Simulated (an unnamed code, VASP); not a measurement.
## Two plane-wave programs on Ag

File INCAR:

```
  PREC = Accurate
  ENCUT = 520
  EDIFF = 1E-6
  ISMEAR = 0
  SIGMA = 0.15
  LREAL = False
  LASPH = True
  NELM = 80
  ALGO = Fast
  ISIF = 2
  LWAVE = False
  LCHARG = True
  GGA = PS
  LELF = True
  LVHAR = True
  NBANDS = 18
```

File KPOINTS:

```
Automatic mesh
0
Gamma
  24 24 14
```

POSCAR

```
Ag
1.0
    2.6376976549      0.0000000000      0.0000000000
   -1.3188488275      2.2843131767      0.0000000000
    0.0000000000      0.0000000000      5.0659721232
Ag
2
Direct
    0.3333333333      0.6666666667      0.2500000000
    0.6666666667      0.3333333333      0.7500000000
```

Input for the unnamed code:

```yaml
crystal:
  lattice:
    - [2.6376976549, 0.0, 0.0]
    - [-1.3188488275, 2.2843131767, 0.0]
    - [0.0, 0.0, 5.0659721232]
  atoms:
    - { symbol: Ag, position: [0.3333333333, 0.6666666667, 0.25] }
    - { symbol: Ag, position: [0.6666666667, 0.3333333333, 0.75] }
basis:
  ecutwfc: 420
kpoints:
  mp_grid: { grid: [24, 24, 14] }
hamiltonian:
  xc: pbesol
scf:
  occupations: { method: gaussian, width: 0.15 }
output:
  forces: true
  stress: true
  eigenvalues: true
```

Change from the starting cell: strain -0.080 along x and y, +0.080 along z, atoms carried along.

Alike in both runs: task single point; functional PBEsol; k mesh 24 × 24 × 14; occupations gaussian, width 0.15 eV; no spin polarisation.

|  | VASP | unnamed code |
| --- | --- | --- |
| version | VASP 6.6.1 | unnamed code |
| potentials or method | VASP PAW PBE potentials, release 64 (Ag) | scalar-relativistic, plane waves, PAW |
| plane-wave cutoff (eV) | 520 | 420 |
| valence electrons in the cell | 22 | 38 |

```csv
,VASP,unnamed code,unnamed code less VASP
gap on the k mesh at the Fermi level (eV),none,none,-
pressure (GPa),18.7,19.1,+0.43
"traceless stress, the component that is largest in VASP (GPa)",-20.25,-20.45,-0.192
```

VASP's potentials were made for PBE, not for PBEsol. A gap of «none» marks a metal or a gap that the smearing closes. With one functional, cell and mesh, what is left measures potentials, basis and numerics. VASP's potentials hold 22 valence electrons a cell and the unnamed code's 38, so a difference there can come from the potentials and not from the codes.

Time and hardware:

|  | unnamed code | VASP |
| --- | --- | --- |
| wall time | 6.8 s | not given |
| run on | 2 threads | 1 core |
| processor | Arm Neoverse V1 | Intel Xeon Platinum 8259CL (Skylake/Cascade Lake) |
| launch command | `dft run input.yaml --threads 2 --pin off --max-ram 5120MiB --backend cpu --events-out ev --progress --plain --runs-dir out` | `mpirun -np 1 vasp_std > vasp.out` |

Each run was timed once on a shared host, so it is rough. A time includes anything else that the run computed. The unnamed code was a development build.
